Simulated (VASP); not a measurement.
# CdInS2 (P-3m1) in VASP: notebook, part 3 of 3

VASP 6.6.1. The steps go on from the part before.

### Step 6. Single point, PBE

This run uses another cell than the first one, of 20.55 Å³/atom.

The input, INCAR:

```
SYSTEM = CdInS2
PREC     = Accurate       ! precision mode
ENCUT    = 520            ! plane-wave cutoff, eV
EDIFF    = 1E-6           ! SCF threshold, eV
ISMEAR   = 1              ! smearing method
SIGMA    = 0.1            ! smearing width, eV
LREAL    = .FALSE.        ! projectors in reciprocal space
LASPH    = .TRUE.         ! aspherical terms in the spheres
NELM     = 80             ! most SCF steps
ALGO     = Normal         ! electronic algorithm
ISIF     = 2              ! what is computed and relaxed
LWAVE    = .FALSE.        ! write WAVECAR
LCHARG   = .FALSE.        ! write CHGCAR
GGA      = PE             ! functional
NBANDS   = 26             ! bands
```

The input, KPOINTS:

```
Automatic mesh
0
G
  6 6 3
  0 0 0
```

The input, POSCAR:

```
CdInS2
1.0
    3.7608702202      0.0000000000      0.0000000000
   -1.8804351101      3.2570091510      0.0000000000
    0.0000000000      0.0000000000      6.7091127284
Cd In S
1 1 2
Direct
    0.0000000000      0.0000000000      0.0000000000
    0.0000000000      0.0000000000      0.5000000000
    0.6666666667      0.3333333333      0.7575724266
    0.3333333333      0.6666666667      0.2424275734
```

Potentials or basis: VASP PAW PBE potentials, release 64 (Cd, In_d, S).

Started as:

```sh
$ cat potpaw_PBE.64/Cd/POTCAR potpaw_PBE.64/In_d/POTCAR potpaw_PBE.64/S/POTCAR > POTCAR
$ mpirun -np 1 vasp_std > vasp.out
```

It took 19 s on 1 thread of Intel Xeon 8481C, shared host; peak memory 0.2 GiB.

The run converged. Its results:

| Quantity | Value |
| --- | --- |
| Free energy | -12.9832 eV |
| Pressure | 5.2 GPa |
| Largest force | 0.037 eV/Å |
| Band gap on the k mesh | zero (an odd number of electrons rules out a gap without spin polarisation) |

Forces on the atoms (eV/Å):
```
Cd   0.000  0.000  0.000
In   0.000  0.000  0.000
S    0.000  0.000 -0.037
S    0.000  0.000  0.037
```

Stress tensor (GPa, compression positive):
```
5.14 0.00 0.00
0.00 5.14 0.00
0.00 0.00 5.23
```

Levels at points of the mesh, in eV from the Fermi level:
| k point | band 14 | band 15 | band 16 | band 17 | band 18 | band 19 | band 20 | band 21 | band 22 | band 23 |
| --- | --- | --- | --- | --- | --- | --- | --- | --- | --- | --- |
| (0.00, 0.00, 0.00) | -2.92 | -2.20 | -2.20 | -1.66 | -1.59 | -1.59 | 1.93 | 4.90 | 4.95 | 4.95 |
| (0.50, 0.00, 0.00) | -5.57 | -4.93 | -3.72 | -3.54 | -1.78 | 0.00 | 1.78 | 2.03 | 3.79 | 4.06 |

Caveat: the cell stands under pressure; spin-orbit coupling is left out, which moves the levels of the heavy elements; an odd number of electrons without spin polarisation forces a metal; a magnetic or distorted state may lie lower.

### Step 7. Single point, PBE

This run uses another cell than the first one, of 22.97 Å³/atom.

The input, INCAR:

```
  ALGO = Normal
  EDIFF = 1E-6
  ENCUT = 520
  GGA = PE
  ISIF = 2
  ISMEAR = 1
  LASPH = True
  LCHARG = False
  LREAL = False
  LWAVE = False
  NBANDS = 26
  NELM = 100
  PREC = Accurate
  SIGMA = 0.1
```

The input, KPOINTS:

```
k-points
0
Gamma
  6 6 3
```

The input, POSCAR:

```
CdInS2
1.0
    3.9336256721      0.0000000000      0.0000000000
   -1.9668128361      3.4066197610      0.0000000000
    0.0000000000      0.0000000000      6.8576826508
Cd In S
1 1 2
Direct
    0.0000000000      0.0000000000      0.0000000000
    0.0000000000      0.0000000000      0.5000000000
    0.6666666667      0.3333333333      0.7610411574
    0.3333333333      0.6666666667      0.2389588426
```

Started as:

```sh
$ cat potpaw_PBE.64/Cd/POTCAR potpaw_PBE.64/In_d/POTCAR potpaw_PBE.64/S/POTCAR > POTCAR
$ mpirun -np 1 vasp_std > vasp.out
```

It took 42 s on 1 thread of Intel Xeon 8481C, shared host; peak memory 0.23 GiB.

It converged, with:

- Free energy: -13.0647 eV
- Pressure: -1.9 GPa
- Largest force: 0.028 eV/Å
- Band gap on the k mesh: zero (an odd number of electrons rules out a gap without spin polarisation)

Forces in eV/Å, atoms in the order of the input:
```
Cd   0.000  0.000  0.000
In   0.000  0.000  0.000
S    0.000  0.000 -0.028
S    0.000  0.000  0.028
```

Levels at points of the mesh, in eV from the Fermi level:
```tsv
k point	band 17	band 18	band 19	band 20	band 21	band 22
(0.00, 0.00, 0.00)	-1.82	-1.35	-1.35	1.97	4.31	4.98
(0.50, 0.00, 0.00)	-2.97	-1.47	0.02	2.01	2.06	3.97
```

Caveat: spin-orbit coupling is left out, which moves the levels of the heavy elements; an odd number of electrons without spin polarisation forces a metal; a magnetic or distorted state may lie lower.

### Step 8. Summary

| task | cell | cutoff (eV) | gap on the mesh (eV) | pressure (GPa) | largest force (eV/Å) |
| --- | --- | --- | --- | --- | --- |
| single point | a = 3.679, b = 3.679, c = 6.633 Å, angles 90.0, 90.0, 120.0°, 4 atoms, atomic positions A | 520 | none | 10.2 | 0.04 |
| relaxation of cell and atoms | relaxed to 5 GPa from a = 3.869, b = 3.869, c = 6.811 Å, angles 90.0, 90.0, 120.0°, 4 atoms, atomic positions B | 600 | none | 5.0 | 0.01 |
| relaxation of cell and atoms | relaxed to -2 GPa from a = 3.869, b = 3.869, c = 6.811 Å, angles 90.0, 90.0, 120.0°, 4 atoms, atomic positions B | 600 | none | -2.0 | - |
| single point | a = 3.874, b = 3.874, c = 6.810 Å, angles 90.0, 90.0, 120.0°, 4 atoms, atomic positions C | 520 | none | 0.1 | 0.03 |
| single point | a = 3.761, b = 3.761, c = 6.709 Å, angles 90.0, 90.0, 120.0°, 4 atoms, atomic positions D | 520 | none | 5.2 | 0.04 |
| single point | a = 3.934, b = 3.934, c = 6.858 Å, angles 90.0, 90.0, 120.0°, 4 atoms, atomic positions E | 520 | none | -1.9 | 0.03 |

Alike in all rows: level PBE; potentials or basis VASP PAW PBE potentials, release 64 (Cd, In_d, S); no spin polarisation; k mesh 6 × 6 × 3; smearing methfessel-paxton 0.1 eV.

Caveats: spin-orbit coupling is left out, which moves the levels of the heavy elements; an odd number of electrons without spin polarisation forces a metal; a magnetic or distorted state may lie lower; the cell stands under pressure (at least some runs); the cell is relaxed towards a set pressure, so the run minimises the enthalpy, not the energy (at least some runs).

Absolute energies hang on the potentials; compare differences alone.
